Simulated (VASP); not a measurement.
# WSe2 in VASP: single point with LDA

Aim: the single point of WSe2 with LDA.

Everything below comes from runs of VASP 6.6.1. Logs are shortened: lines on timing, memory, paths and dates and some standing lists are left out, and cuts for length are marked.

### Step 1. The cell of the first run

The cell holds a sheet with vacuum, 3 atoms: a = 3.247 Å, b = 3.247 Å, c = 30.520 Å, α = 90.00°, β = 90.00°, γ = 120.00°.

### Step 2. Single point, LDA

INCAR

```
  ALGO = Normal
  DIPOL = 0.5 0.5 0.284
  EDIFF = 1E-6
  ENCUT = 400
  GGA = CA
  GGA_COMPAT = False
  IDIPOL = 3
  ISIF = 2
  ISMEAR = 0
  LASPH = True
  LCHARG = True
  LDIPOL = True
  LELF = True
  LREAL = False
  LVACPOTAV = True
  LVHAR = True
  LWAVE = False
  NBANDS = 20
  NELM = 120
  NELMDL = -8
  PREC = Accurate
  SIGMA = 0.03
```

KPOINTS

```
k-points
0
Gamma
  12 12 1
```

POSCAR

```
WSe2
1.0
    3.2472423280      0.0000000000      0.0000000000
   -1.6236211640      2.8121943483      0.0000000000
    0.0000000000      0.0000000000     30.5199999966
Se W
2 1
Direct
    0.6666666667      0.3333333333      0.2298528276
    0.6666666667      0.3333333333      0.3389545119
    0.3333333333      0.6666666667      0.2844036698
```

Potentials or basis: VASP PAW LDA potentials, release 64 (Se, W_sv).

The run is started by

```console
cat potpaw_LDA.64/Se/POTCAR potpaw_LDA.64/W_sv/POTCAR > POTCAR
mpirun -np 1 vasp_std > vasp.out
```

OUTCAR:

```text
EDIFF = 1E-6
   ENCUT = 400
   GGA = CA
   ISIF = 2
   ISMEAR = 0
   LASPH = True
   LREAL = False
   NELM = 120
   NELMDL = -8
   PREC = Accurate

 ion  position               nearest neighbor table
   1  0.667  0.333  0.230-   3 2.51   3 2.51   3 2.51
   2  0.667  0.333  0.339-   3 2.51   3 2.51   3 2.51
   3  0.333  0.667  0.284-   2 2.51   2 2.51   2 2.51   1 2.51   1 2.51   1 2.51

  LATTYP: Found a hexagonal cell.
 ALAT       =     3.2472423280
 C/A-ratio  =     9.3987442001

  Lattice vectors:

 A1 = (   3.2472423280,   0.0000000000,   0.0000000000)
 A2 = (  -1.6236211640,   2.8121943483,   0.0000000000)
 A3 = (   0.0000000000,   0.0000000000,  30.5199999966)

Analysis of symmetry for initial positions (statically):
=====================================================================
 Subroutine PRICEL returns:
 Original cell was already a primitive cell.

 Routine SETGRP: Setting up the symmetry group for a
 hexagonal supercell.

 Subroutine GETGRP returns: Found 12 space group operations
 (whereof  6 operations were pure point group operations)
 out of a pool of 24 trial point group operations.

The static configuration has the point symmetry C_3v.
 The point group associated with its full space group is D_3h.

Analysis of symmetry for dynamics (positions and initial velocities):
=====================================================================
 Subroutine PRICEL returns:
 Original cell was already a primitive cell.

 Routine SETGRP: Setting up the symmetry group for a
 hexagonal supercell.

 Subroutine GETGRP returns: Found 12 space group operations
 (whereof  6 operations were pure point group operations)
 out of a pool of 24 trial point group operations.

The dynamic configuration has the point symmetry C_3v.
 The point group associated with its full space group is D_3h.

 Subroutine INISYM returns: Found 12 space group operations
 (whereof  6 operations are pure point group operations),
 and found     1 'primitive' translations

----------------------------------------------------------------------------------------

                                     Primitive cell

  volume of cell :     278.7049

  direct lattice vectors                    reciprocal lattice vectors
     3.247242328  0.000000000  0.000000000     0.307953611  0.177797100  0.000000000
    -1.623621164  2.812194348  0.000000000     0.000000000  0.355594200  0.000000000
     0.000000000  0.000000000 30.519999997     0.000000000  0.000000000  0.032765400

  length of vectors
     3.247242328  3.247242328 30.519999997     0.355594200  0.355594200  0.032765400

  position of ions in fractional coordinates (direct lattice)
     0.666666667  0.333333333  0.229852828
     0.666666667  0.333333333  0.338954512
     0.333333333  0.666666667  0.284403670

  ion indices of the primitive-cell ions
   primitive index   ion index
                 1           1
                 2           2
                 3           3

----------------------------------------------------------------------------------------

 KPOINTS: k-points

Automatic generation of k-mesh.
 Grid dimensions read from file:
 generate k-points for:   12   12    1

 Generating k-lattice:

  Cartesian coordinates                     Fractional coordinates (reciprocal lattice)
     0.025662801  0.014816425  0.000000000     0.083333333  0.000000000  0.000000000
     0.000000000  0.029632850  0.000000000     0.000000000  0.083333333  0.000000000
     0.000000000  0.000000000  0.032765400     0.000000000  0.000000000  1.000000000

  Length of vectors
     0.029632850  0.029632850  0.032765400

  Shift w.r.t. Gamma in fractional coordinates (k-lattice)
     0.000000000  0.000000000  0.000000000

 Subroutine IBZKPT returns following result:
 ===========================================

 Found     19 irreducible k-points:

 Following reciprocal coordinates:
            Coordinates               Weight
  0.000000  0.000000  0.000000      1.000000
  0.083333  0.000000  0.000000      6.000000
  0.166667  0.000000  0.000000      6.000000
  0.250000  0.000000  0.000000      6.000000
  0.333333  0.000000  0.000000      6.000000
  0.416667  0.000000  0.000000      6.000000
[... 11 lines left out ...]
  0.333333  0.250000  0.000000     12.000000
  0.333333  0.333333  0.000000      2.000000
   k-points           NKPTS =     19   k-points in BZ     NKDIM =     19   number of bands    NBANDS=     20
   number of dos      NEDOS =    301   number of ions     NIONS =      3
   total plane-waves  NPLWV = 115200
   dimension x,y,z NGX =    24 NGY =   24 NGZ =  200
   dimension x,y,z NGXF=    48 NGYF=   48 NGZF=  400
   ions per type =               2   1
   NGX,Y,Z   is equivalent  to a cutoff of  12.29, 12.29, 10.89 a.u.
   NGXF,Y,Z  is equivalent  to a cutoff of  24.57, 24.57, 21.79 a.u.
 SYSTEM =  unknown system
   PREC   = accura    normal or accurate (medium, high low for compatibility)
   ISTART =      0    job   : 0-new  1-cont  2-samecut
   ICHARG =      2    charge: 1-file 2-atom 10-const
   ISPIN  =      1    spin polarized calculation?
   LNONCOLLINEAR =      F non collinear calculations
   LSORBIT =      F    spin-orbit coupling
   LASPH  =      T    aspherical Exc in radial PAW
   ENCUT  =  400.0 eV  29.40 Ry    5.42 a.u.   5.30  5.30 49.77*2*pi/ulx,y,z
   NELM   =    120;   NELMIN=  2; NELMDL= -8     # of ELM steps
   EDIFF  = 0.1E-05   stopping-criterion for ELM
   LREAL  =      F    real-space projection
   EDIFFG = 0.1E-04   stopping-criterion for IOM
   NSW    =      0    number of steps for IOM
   IBRION =     -1    ionic relax: 0-MD 1-quasi-New 2-CG
   NFREE  =      0    steps in history (QN), initial steepest desc. (CG)
   ISIF   =      2    stress and relaxation
   ISYM   =      2    0-nonsym 1-usesym 2-fastsym
   POTIM  = 0.5000    time-step for ionic-motion
   TEBEG  =    0.0;   TEEND  =   0.0 temperature during run
   PSTRESS=    0.0 pullay stress
   NELECT =      26.0000    total number of electrons
   NUPDOWN=      -1.0000    fix difference up-down
   EMIN   =  10.00;   EMAX   =-10.00  energy-range for DOS
   EFERMI =   0.00;   METHOD = LEGACY
   ISMEAR =     0;   SIGMA  =   0.03  broadening in eV -4-tet -1-fermi 0-gaus
   EFERMI_NEDOS =   21; number of points for ismear=-14 and -15
   IALGO  =     38    algorithm
   IMIX   =      4    mixing-type and parameters
     AMIX     =   0.40;   BMIX     =  1.00
     AMIX_MAG =   1.60;   BMIX_MAG =  1.00
  volume/ion in A,a.u.               =      92.90       626.93
  Fermi-wavevector in a.u.,A,eV,Ry     =   0.742479  1.403083  7.500561  0.551276
  Thomas-Fermi vector in A             =   1.837368
   LORBIT       =      0    0 simple, 1 ext, 2 COOP (PROOUT), +10 PAW based schemes
   GGA     = CA    functional components
   LHFCALC =     F    Hartree Fock is set to
   AEXX    =    0.0000 exact exchange contribution
   IVDW    =     0    specifies the selected vdW correction
   LEPSILON=     F    determine dielectric tensor
   LRPA    =     F    only Hartree local field effects (RPA)
 non-spin polarized calculation
 Gauss-broadening in eV      SIGMA  =   0.03
  energy-cutoff  :      400.00
  volume of cell :      278.70
 maximum number of plane-waves:      5096
 NGX is ok and might be reduce to    24

 dipolmoment           0.000000      0.000000     -0.000002 electrons x Angstroem

 number of electron      26.0000000 magnetization

 dipolmoment           0.000000      0.000000      0.000006 electrons x Angstroem

 Free energy of the ion-electron system (eV)
  ---------------------------------------------------
  ext. energy  EPLUGINS =         0.00000000
  ---------------------------------------------------
  free energy    TOTEN  =       -24.12361456 eV

  energy without entropy =      -24.12361456  energy(sigma->0) =      -24.12361456

 E-fermi :  -2.6936     XC(G=0):  -2.7301

 val. band max:       -2.9152275078   @ k =   0.3333   0.3333   0.0000
 cond. band min:      -1.2179648369   @ k =   0.1667   0.1667   0.0000
 fundamental gap:      1.6972626709
 Fermi energy:        -2.6936349907

 k-point     1 :       0.0000    0.0000    0.0000
  band No.  band energies     occupation
      1     -76.3926      2.00000
      2     -40.9432      2.00000
      3     -40.7645      2.00000
      4     -40.7645      2.00000
      5     -17.8888      2.00000
      6     -16.5537      2.00000
[... 12 lines left out ...]
     19       2.0582      0.00000
     20       2.4573      0.00000

 k-point     2 :       0.0833    0.0000    0.0000
  band No.  band energies     occupation
      1     -76.3917      2.00000
      2     -40.9396      2.00000
      3     -40.7834      2.00000
      4     -40.7689      2.00000
      5     -17.7773      2.00000
      6     -16.4990      2.00000
[... 12 lines left out ...]
     19       2.2014      0.00000
     20       2.6217      0.00000

 k-point     3 :       0.1667    0.0000    0.0000
  band No.  band energies     occupation
      1     -76.3893      2.00000
      2     -40.9296      2.00000
      3     -40.8347      2.00000
      4     -40.7809      2.00000
      5     -17.4574      2.00000
      6     -16.3424      2.00000
[... 12 lines left out ...]
     19       2.6028      0.00000
     20       3.0311      0.00000

 k-point     4 :       0.2500    0.0000    0.0000
  band No.  band energies     occupation
      1     -76.3861      2.00000
      2     -40.9159      2.00000
      3     -40.9040      2.00000
      4     -40.7972      2.00000
      5     -16.9750      2.00000
      6     -16.1087      2.00000
[... 12 lines left out ...]
     19       3.2145      0.00000
     20       3.6764      0.00000

 k-point     5 :       0.3333    0.0000    0.0000
  band No.  band energies     occupation
      1     -76.3828      2.00000
      2     -40.9725      2.00000
      3     -40.9021      2.00000
      4     -40.8135      2.00000
      5     -16.4172      2.00000
      6     -15.8458      2.00000
[... 12 lines left out ...]
     19       3.8651      0.00000
     20       3.8983      0.00000

 k-point     6 :       0.4167    0.0000    0.0000
  band No.  band energies     occupation
      1     -76.3804      2.00000
      2     -41.0220      2.00000
      3     -40.8921      2.00000
      4     -40.8253      2.00000
      5     -15.9342      2.00000
      6     -15.6289      2.00000
[... 12 lines left out ...]
     19       4.0753      0.00000
     20       4.1280      0.00000

 k-point     7 :       0.5000    0.0000    0.0000
  band No.  band energies     occupation
      1     -76.3795      2.00000
      2     -41.0401      2.00000
      3     -40.8884      2.00000
      4     -40.8296      2.00000
      5     -15.7339      2.00000
      6     -15.5429      2.00000
[... 12 lines left out ...]
     19       4.2270      0.00000
     20       4.3293      0.00000
[... 162 lines left out ...]
 k-point    15 :       0.3333    0.1667    0.0000
  band No.  band energies     occupation
      1     -76.3795      2.00000
      2     -41.0057      2.00000
      3     -40.8884      2.00000
      4     -40.8651      2.00000
      5     -15.7671      2.00000
      6     -15.5358      2.00000
[... 12 lines left out ...]
     19       4.7976      0.00000
     20       4.9943      0.00000

 k-point    16 :       0.4167    0.1667    0.0000
  band No.  band energies     occupation
      1     -76.3787      2.00000
      2     -41.0176      2.00000
      3     -40.8852      2.00000
      4     -40.8726      2.00000
      5     -15.5907      2.00000
      6     -15.4564      2.00000
[... 12 lines left out ...]
     19       5.2875      0.00000
     20       5.4535      0.00000

 k-point    17 :       0.2500    0.2500    0.0000
  band No.  band energies     occupation
      1     -76.3795      2.00000
      2     -40.9894      2.00000
      3     -40.8884      2.00000
      4     -40.8818      2.00000
      5     -15.7779      2.00000
      6     -15.5334      2.00000
[... 12 lines left out ...]
     19       4.6721      0.00000
     20       5.0161      0.00000

 k-point    18 :       0.3333    0.2500    0.0000
  band No.  band energies     occupation
      1     -76.3783      2.00000
      2     -40.9927      2.00000
      3     -40.9094      2.00000
      4     -40.8834      2.00000
      5     -15.5077      2.00000
      6     -15.4041      2.00000
[... 12 lines left out ...]
     19       4.3698      0.00000
     20       5.5573      0.00000

 k-point    19 :       0.3333    0.3333    0.0000
  band No.  band energies     occupation
      1     -76.3779      2.00000
      2     -40.9713      2.00000
      3     -40.9424      2.00000
      4     -40.8815      2.00000
      5     -15.4101      2.00000
      6     -15.3528      2.00000
[... 12 lines left out ...]
     19       3.7271      0.00000
     20       5.7766      0.00000

------------------------ aborting loop because EDIFF is reached ----------------------------------------

  FORCE on cell =-STRESS in cart. coord.  units (eV):
  Direction    XX          YY          ZZ          XY          YZ          ZX
  --------------------------------------------------------------------------------------
  -------------------------------------------------------------------------------------
  Total        0.2470058      0.2470058      0.3236509      0.0000000     -0.0000000      0.0000000
  in kB        1.4199505      1.4199505      1.8605563      0.0000000     -0.0000000      0.0000000
  external PRESSURE =       1.5668191 kB  Pullay stress =       0.0000000 kB

 VOLUME and BASIS-vectors are now :
 -----------------------------------------------------------------------------
  energy-cutoff  :      400.00
  volume of cell :      278.70
      direct lattice vectors                 reciprocal lattice vectors
     3.247242328  0.000000000  0.000000000     0.307953611  0.177797100  0.000000000
    -1.623621164  2.812194348  0.000000000     0.000000000  0.355594200  0.000000000
     0.000000000  0.000000000 30.519999997     0.000000000  0.000000000  0.032765400

 POSITION                                       TOTAL-FORCE (eV/Angst)
 -----------------------------------------------------------------------------------
      1.62362      0.93740      7.01511         0.000000     -0.000000     -0.104798
      1.62362      0.93740     10.34489        -0.000000     -0.000000      0.104798
     -0.00000      1.87480      8.68000        -0.000000      0.000000     -0.000000
 -----------------------------------------------------------------------------------
    total drift:                               -0.000000      0.000000      0.000252

  FREE ENERGIE OF THE ION-ELECTRON SYSTEM (eV)
  ---------------------------------------------------
  free  energy   TOTEN  =       -24.1236145567 eV

  energy  without entropy=      -24.1236145567  energy(sigma->0) =      -24.12361456

 vacuum level on the upper side and lower side of the slab         2.463         2.463
```

Run time: 2 min. Hardware: 1 thread of Intel Xeon 8481C, shared host; peak memory 0.29 GiB.

Results:

- Free energy: -24.1236 eV
- Largest force: 0.105 eV/Å
- Band gap on the k mesh: 1.70 eV (least direct gap 1.75 eV)

Forces in eV/Å, atoms in the order of the input:
```
Se   0.000  0.000 -0.105
Se   0.000  0.000  0.105
W    0.000  0.000  0.000
```

Levels at points of the mesh, in eV from the valence-band top:
```csv
k point,band 10,band 11,band 12,band 13,band 14,band 15,band 16,band 17
"(0.00, 0.00, 0.00)",-2.26,-1.16,-1.16,-0.44,3.15,3.15,3.36,3.36
"(0.50, 0.00, 0.00)",-3.02,-2.17,-0.99,-0.78,2.59,2.91,3.81,4.56
```

Caveat: spin-orbit coupling is left out, which moves the levels of the heavy elements.
